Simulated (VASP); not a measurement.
# GaSb (P1) in VASP: further runs

The runs below take GaSb through single point, with PBE.

Program: VASP 6.6.1. These are calculated values, not measurements. Logs are shortened: lines on timing, memory, paths and dates and some standing lists are left out, and cuts for length are marked.

### 1 The cell of the first run

The typed cell holds 16 atoms: a = 8.700 Å, b = 8.700 Å, c = 8.700 Å, α = 60.00°, β = 60.00°, γ = 60.00°.

### 2 Single point, PBE

INCAR

```
SYSTEM = GaSb
ALGO = Normal ; EDIFF = 1E-6
ENCUT = 520 ; GGA = PE
ISIF = 2 ; ISMEAR = -1
LASPH = .TRUE. ; LCHARG = .TRUE.
LELF = .TRUE. ; LREAL = Auto
LVHAR = .TRUE. ; LWAVE = .FALSE.
NBANDS = 86 ; NELM = 80
PREC = Accurate ; SIGMA = 0.026
```

KPOINTS

```
k-points
0
G
  2 2 2
  0 0 0
```

POSCAR

```
GaSb
1.0
    0.0000000000      6.1514780000      6.1514780000
    6.1514780000      0.0000000000      6.1514780000
    6.1514780000      6.1514780000      0.0000000000
Ga Sb
8 8
Direct
   -0.0021957325      0.0069336182     -0.0054120327
   -0.0055791470      0.0065041280      0.5015679159
   -0.0025328872      0.5071930681     -0.0022662846
   -0.0003725121      0.5016042486      0.4993979496
    0.4967023372     -0.0004100641      0.0048798842
    0.5044758349     -0.0051584351      0.4989560233
    0.4987870395      0.5000338943      0.0047938886
    0.5005290598      0.4956338135      0.5000577910
    0.1300350095      0.1224659342      0.1243124823
    0.1249599690      0.1272732342      0.6229341144
    0.1271722828      0.6231773080      0.1238335730
    0.1237309147      0.6245367373      0.6258422773
    0.6214230954      0.1298308309      0.1273096482
    0.6247148246      0.1192715799      0.6258495113
    0.6251569948      0.6226679995      0.1269383553
    0.6271925219      0.6255665712      0.6238453588
```

Potentials or basis: VASP PAW PBE potentials, release 64 (Ga_d, Sb).

Command:

```bash
cat potpaw_PBE.64/Ga_d/POTCAR potpaw_PBE.64/Sb/POTCAR > POTCAR
mpirun -np 1 vasp_std > vasp.out
```

OUTCAR:

```text
SYSTEM = GaSb
   EDIFF = 1E-6
   ENCUT = 520
   GGA = PE
   ISIF = 2
   ISMEAR = -1
   LASPH = .TRUE.
   LREAL = Auto
   NELM = 80
   PREC = Accurate

 ion  position               nearest neighbor table
   1  0.998  0.007  0.995-  10 2.64  13 2.67   9 2.68  11 2.73
   2  0.994  0.007  0.502-  14 2.63  10 2.65   9 2.68  12 2.71
   3  0.997  0.507  0.998-  11 2.64  12 2.64  15 2.65   9 2.73
   4  1.000  0.502  0.499-  16 2.65  12 2.65  10 2.66  11 2.67
   5  0.497  1.000  0.005-   9 2.60  15 2.68  13 2.68  14 2.69
   6  0.504  0.995  0.499-  16 2.62  14 2.64  13 2.64  10 2.70
[... 8 lines left out ...]
  15  0.625  0.623  0.127-   7 2.64   3 2.65   8 2.65   5 2.68
  16  0.627  0.626  0.624-   6 2.62   4 2.65   8 2.70   7 2.71

  LATTYP: Found a face centered cubic cell.
 ALAT       =    12.3029560000

  Lattice vectors:

 A1 = (   0.0000000000,   6.1514780000,   6.1514780000)
 A2 = (   6.1514780000,   0.0000000000,   6.1514780000)
 A3 = (   6.1514780000,   6.1514780000,   0.0000000000)

Analysis of symmetry for initial positions (statically):
=====================================================================
 Subroutine PRICEL returns:
 Original cell was already a primitive cell.

 Routine SETGRP: Setting up the symmetry group for a
 face centered cubic supercell.

 Subroutine GETGRP returns: Found  1 space group operations
 (whereof  1 operations were pure point group operations)
 out of a pool of 48 trial point group operations.

The static configuration has the point symmetry C_1 .

Analysis of symmetry for dynamics (positions and initial velocities):
=====================================================================
 Subroutine PRICEL returns:
 Original cell was already a primitive cell.

 Routine SETGRP: Setting up the symmetry group for a
 face centered cubic supercell.

 Subroutine GETGRP returns: Found  1 space group operations
 (whereof  1 operations were pure point group operations)
 out of a pool of 48 trial point group operations.

The dynamic configuration has the point symmetry C_1 .

 Subroutine INISYM returns: Found  1 space group operations
 (whereof  1 operations are pure point group operations),
 and found     1 'primitive' translations

----------------------------------------------------------------------------------------

                                     Primitive cell

  volume of cell :     465.5522

[... 104 lines left out ...]
   NFREE  =      0    steps in history (QN), initial steepest desc. (CG)
   ISIF   =      2    stress and relaxation
   ISYM   =      2    0-nonsym 1-usesym 2-fastsym
   POTIM  = 0.5000    time-step for ionic-motion
   TEBEG  =    0.0;   TEEND  =   0.0 temperature during run
   PSTRESS=    0.0 pullay stress
   NELECT =     144.0000    total number of electrons
   NUPDOWN=      -1.0000    fix difference up-down
   EMIN   =  10.00;   EMAX   =-10.00  energy-range for DOS
   EFERMI =   0.00;   METHOD = LEGACY
   ISMEAR =    -1;   SIGMA  =   0.03  broadening in eV -4-tet -1-fermi 0-gaus
   EFERMI_NEDOS =   21; number of points for ismear=-14 and -15
   IALGO  =     38    algorithm
   IMIX   =      4    mixing-type and parameters
     AMIX     =   0.40;   BMIX     =  1.00
     AMIX_MAG =   1.60;   BMIX_MAG =  1.00
  volume/ion in A,a.u.               =      29.10       196.36
  Fermi-wavevector in a.u.,A,eV,Ry     =   1.107149  2.092209 16.677743  1.225780
  Thomas-Fermi vector in A             =   2.243660
   LORBIT       =      0    0 simple, 1 ext, 2 COOP (PROOUT), +10 PAW based schemes
   GGA     = PE    functional components
   LHFCALC =     F    Hartree Fock is set to
   AEXX    =    0.0000 exact exchange contribution
   IVDW    =     0    specifies the selected vdW correction
   LEPSILON=     F    determine dielectric tensor
   LRPA    =     F    only Hartree local field effects (RPA)
 non-spin polarized calculation
  energy-cutoff  :      520.00
  volume of cell :      465.55
 maximum number of plane-waves:     12558
 NGX is ok and might be reduce to    70
   NGX = 33   NGY = 33   NGZ = 33

 number of electron     144.0000011 magnetization

 Free energy of the ion-electron system (eV)
  ---------------------------------------------------
  ext. energy  EPLUGINS =         0.00000000
  ---------------------------------------------------
  free energy    TOTEN  =       -57.29884847 eV

  energy without entropy =      -57.28990345  energy(sigma->0) =      -57.29437596

 E-fermi :   4.7758     XC(G=0):  -8.9882

 val. band max:        4.7411314821   @ k =   0.0000   0.0000   0.0000
 cond. band min:       4.8010928232   @ k =   0.0000   0.0000   0.0000
 fundamental gap:      0.0599613410
 Fermi energy:         4.7758432232

 k-point     1 :       0.0000    0.0000    0.0000
  band No.  band energies     occupation
      1     -10.3389      2.00000
      2     -10.3348      2.00000
      3     -10.3315      2.00000
      4     -10.3210      2.00000
      5     -10.3127      2.00000
      6     -10.3098      2.00000
[... 685 lines left out ...]
     83       9.0065      0.00000
     84       9.0531      0.00000
 [bands above 84 left out]

------------------------ aborting loop because EDIFF is reached ----------------------------------------

  FORCE on cell =-STRESS in cart. coord.  units (eV):
  Direction    XX          YY          ZZ          XY          YZ          ZX
  --------------------------------------------------------------------------------------
  -------------------------------------------------------------------------------------
  Total        6.7917431      6.8200162      6.7641575      0.0604125      0.8594172     -0.6040124
  in kB       23.3734819     23.4707824     23.2785471      0.2079071      2.9576460     -2.0786819
  external PRESSURE =      23.3742705 kB  Pullay stress =       0.0000000 kB

 VOLUME and BASIS-vectors are now :
 -----------------------------------------------------------------------------
  energy-cutoff  :      520.00
  volume of cell :      465.55
      direct lattice vectors                 reciprocal lattice vectors
     0.000000000  6.151478000  6.151478000    -0.081281279  0.081281279  0.081281279
     6.151478000  0.000000000  6.151478000     0.081281279 -0.081281279  0.081281279
     6.151478000  6.151478000  0.000000000     0.081281279  0.081281279 -0.081281279

 POSITION                                       TOTAL-FORCE (eV/Angst)
 -----------------------------------------------------------------------------------
      6.16084     12.25616      6.18062         0.028934      0.285492     -0.169113
      3.12539      9.20254      6.15717        -0.358496      0.121884      0.006186
      9.25752     12.27343      9.25588        -0.265912      0.250224     -0.216352
      6.15764      9.22122      9.23479        -0.027384     -0.036935      0.066132
      6.17897      3.08547      9.20441        -0.204662      0.131752      0.265545
      9.18906      6.17259      9.22302         0.235978     -0.229620     -0.078483
[... 8 lines left out ...]
      4.61119      4.62650      7.67597         0.131867     -0.003472      0.101520
      7.68573      7.69573      7.70632        -0.133008      0.093015     -0.449626
 -----------------------------------------------------------------------------------
    total drift:                                0.009267     -0.003037     -0.001445

  FREE ENERGIE OF THE ION-ELECTRON SYSTEM (eV)
  ---------------------------------------------------
  free  energy   TOTEN  =       -57.2988484673 eV

  energy  without entropy=      -57.2899034457  energy(sigma->0) =      -57.29437596
```

OSZICAR:

```text
N       E                     dE             d eps       ncg     rms          rms(c)
DAV:   1     0.138915465320E+04    0.13892E+04   -0.60036E+04  1468   0.211E+03
DAV:   2     0.214845606981E+03   -0.11743E+04   -0.11400E+04  1456   0.592E+02
DAV:   3    -0.347127726784E+02   -0.24956E+03   -0.23403E+03  1632   0.190E+02
DAV:   4    -0.567713822001E+02   -0.22059E+02   -0.21331E+02  1658   0.530E+01
DAV:   5    -0.577596154697E+02   -0.98823E+00   -0.98027E+00  1880   0.124E+01    0.945E+00
DAV:   6    -0.573861290414E+02    0.37349E+00   -0.99724E-01  1920   0.640E+00    0.533E+00
DAV:   7    -0.572789926158E+02    0.10714E+00   -0.48418E-01  1512   0.251E+00    0.974E-01
DAV:   8    -0.572927543767E+02   -0.13762E-01   -0.67108E-02  1490   0.215E+00    0.213E-01
DAV:   9    -0.572970479753E+02   -0.42936E-02   -0.14696E-02  1664   0.149E+00    0.106E-01
DAV:  10    -0.572981586229E+02   -0.11106E-02   -0.20118E-03  1628   0.621E-01    0.511E-02
DAV:  11    -0.572988151368E+02   -0.65651E-03   -0.16739E-03  1752   0.240E-01    0.165E-02
DAV:  12    -0.572988397549E+02   -0.24618E-04   -0.28512E-04  1582   0.205E-01    0.986E-03
DAV:  13    -0.572988444223E+02   -0.46674E-05   -0.50144E-05  1664   0.796E-02    0.495E-03
DAV:  14    -0.572988466461E+02   -0.22238E-05   -0.15970E-05  1568   0.331E-02    0.236E-03
DAV:  15    -0.572988481045E+02   -0.14585E-05   -0.33503E-06  1170   0.154E-02    0.104E-03
DAV:  16    -0.572988484673E+02   -0.36279E-06   -0.73003E-07   796   0.859E-03
   1 F= -.57298848E+02 E0= -.57294376E+02  d E =-.894502E-02
```

Run time: 16 min. Hardware: 1 thread of Intel Xeon Platinum 8259CL at 2.50GHz (Skylake/Cascade Lake), shared host; peak memory 0.77 GiB.

What came out:

```
Free energy            : -57.2988 eV
Pressure               : 2.3 GPa
Largest force          : 0.577 eV/Å
Band gap on the k mesh : 0.06 eV
```

Forces in eV/Å, atoms in the order of the input:
```
Ga   0.029  0.285 -0.169
Ga  -0.358  0.122  0.006
Ga  -0.266  0.250 -0.216
Ga  -0.027 -0.037  0.066
Ga  -0.205  0.132  0.266
Ga   0.236 -0.230 -0.078
Ga  -0.130 -0.288  0.213
Ga   0.214  0.099  0.013
Sb   0.363 -0.412 -0.176
Sb  -0.131  0.111  0.095
Sb   0.333 -0.181  0.140
Sb   0.019 -0.076  0.267
Sb  -0.389  0.084 -0.056
Sb   0.313  0.050 -0.020
Sb   0.132 -0.003  0.102
Sb  -0.133  0.093 -0.450
```

Levels at points of the mesh, in eV from the valence-band top:
```csv
k point,band 68,band 69,band 70,band 71,band 72,band 73,band 74,band 75,band 76,band 77
"(0.00, 0.00, 0.00)",-1.08,-1.05,-0.08,-0.04,0.00,0.06,0.32,0.36,0.38,0.40
"(0.50, 0.00, 0.00)",-1.87,-0.74,-0.72,-0.67,-0.56,0.74,0.83,1.52,1.56,1.57
"(0.00, 0.50, 0.00)",-1.93,-0.72,-0.70,-0.68,-0.67,0.72,0.73,1.51,1.55,1.58
"(0.00, 0.00, 0.50)",-1.92,-0.75,-0.69,-0.68,-0.61,0.75,0.76,1.52,1.54,1.58
"(0.50, 0.50, 0.50)",-1.90,-0.75,-0.71,-0.68,-0.59,0.74,0.79,1.53,1.54,1.59
"(0.50, 0.50, 0.00)",-1.60,-1.24,-1.20,-1.18,-1.17,1.25,1.26,1.93,1.94,1.95
"(0.00, 0.50, 0.50)",-1.59,-1.27,-1.18,-1.18,-1.14,1.24,1.27,1.90,1.95,1.98
"(0.50, 0.00, 0.50)",-1.59,-1.25,-1.21,-1.20,-1.12,1.24,1.27,1.93,1.94,1.94
```

Caveat: the k points lie up to 0.44 Å⁻¹ apart; the atoms stand as in a frame of molecular dynamics; spin-orbit coupling is left out, which moves the levels of the heavy elements.

### 3 Single point, PBE

This run uses another cell than the first one, of 29.48 Å³/atom.

INCAR

```
SYSTEM = GaSb
PREC     = Accurate       ! precision mode
ENCUT    = 520            ! plane-wave cutoff, eV
EDIFF    = 1E-7           ! SCF threshold, eV
ISMEAR   = -1             ! smearing method
SIGMA    = 0.039          ! smearing width, eV
LREAL    = Auto         
LASPH    = .True.         ! aspherical terms in the spheres
NELM     = 80             ! most SCF steps
ALGO     = Normal         ! electronic algorithm
ISIF     = 2              ! what is computed and relaxed
LWAVE    = .False.        ! write WAVECAR
LCHARG   = .True.         ! write CHGCAR
GGA      = PE             ! functional
LELF     = .True.         ! ELF
LVHAR    = .True.       
NBANDS   = 86             ! bands
```

KPOINTS

```
Automatic mesh
0
Gamma
  2 2 2
  0 0 0
```

POSCAR

```
GaSb
1.0
    0.0000000000      6.1781450000      6.1781450000
    6.1781450000      0.0000000000      6.1781450000
    6.1781450000      6.1781450000      0.0000000000
Ga Sb
8 8
Direct
   -0.0023794359      0.0009513373     -0.0016818155
   -0.0013490295      0.0009361224      0.4933323028
   -0.0104150194      0.4898531032      0.0097256539
    0.0048448199      0.4876248453      0.5066821837
    0.5100362649      0.0015040113     -0.0102540487
    0.4905000611     -0.0019286533      0.5006069783
    0.4912773171      0.5169910224     -0.0049755226
    0.5110693420      0.4963887219      0.4901886408
    0.1321822327      0.1203780423      0.1196930470
    0.1264875622      0.1171541782      0.6272477418
    0.1261132589      0.6249327266      0.1238345814
    0.1278722821      0.6203558673      0.6268866302
    0.6299931452      0.1255032053      0.1180173013
    0.6238063367      0.1290541093      0.6285733015
    0.6338336993      0.6310302688      0.1200989132
    0.6173559377      0.6287719858      0.6213568150
```

Potentials or basis: VASP PAW PBE potentials, release 64 (Ga_d, Sb).

Command:

```bash
cat potpaw_PBE.64/Ga_d/POTCAR potpaw_PBE.64/Sb/POTCAR > POTCAR
mpirun -np 1 vasp_std > vasp.out
```

Wall time 17 min (1 thread of Intel Xeon Platinum 8259CL at 2.50GHz (Skylake/Cascade Lake), shared host); peak memory 0.77 GiB.

The run converged. Its results:

```
Free energy            : -57.1297 eV
Pressure               : 1.8 GPa
Largest force          : 1.229 eV/Å
Band gap on the k mesh : 0.08 eV
```

Forces in eV/Å, atoms in the order of the input:
```
Ga  -0.112  0.286 -0.059
Ga  -0.081  0.251 -0.203
Ga  -0.466  0.408  1.061
Ga   0.260 -0.472  0.190
Ga   0.507  0.170 -0.207
Ga  -0.122  0.254  0.769
Ga  -0.468  0.513 -0.058
Ga   0.500 -0.298 -0.317
Sb  -0.035  0.091 -0.098
Sb   0.067 -0.369 -0.186
Sb   0.224 -0.135 -0.543
Sb   0.031  0.041  0.044
Sb   0.752 -0.213  0.022
Sb  -0.927 -0.484 -0.038
Sb   0.083 -0.630 -0.692
Sb  -0.211  0.588  0.315
```

Stress tensor (GPa, compression positive):
```
 1.84 -0.50 -0.44
-0.50  1.82 -0.09
-0.44 -0.09  1.76
```

Levels at points of the mesh, in eV from the valence-band top:
```csv
k point,band 70,band 71,band 72,band 73,band 74,band 75
"(0.00, 0.00, 0.00)",-0.18,-0.06,0.00,0.08,0.27,0.32
"(0.50, 0.00, 0.00)",-0.66,-0.63,-0.57,0.69,0.82,1.50
"(0.00, 0.50, 0.00)",-0.64,-0.63,-0.56,0.66,0.77,1.42
"(0.00, 0.00, 0.50)",-0.69,-0.58,-0.55,0.65,0.78,1.43
"(0.50, 0.50, 0.50)",-0.73,-0.68,-0.56,0.57,0.75,1.43
"(0.50, 0.50, 0.00)",-1.23,-1.12,-1.01,1.17,1.32,1.81
"(0.00, 0.50, 0.50)",-1.18,-1.11,-1.03,1.17,1.30,1.82
"(0.50, 0.00, 0.50)",-1.23,-1.14,-1.05,1.25,1.25,1.84
```

Caveat: the k points lie up to 0.44 Å⁻¹ apart; the atoms stand as in a frame of molecular dynamics; spin-orbit coupling is left out, which moves the levels of the heavy elements; forces of over 1 eV/Å act on the atoms, so gaps and moduli don't describe the material at rest.
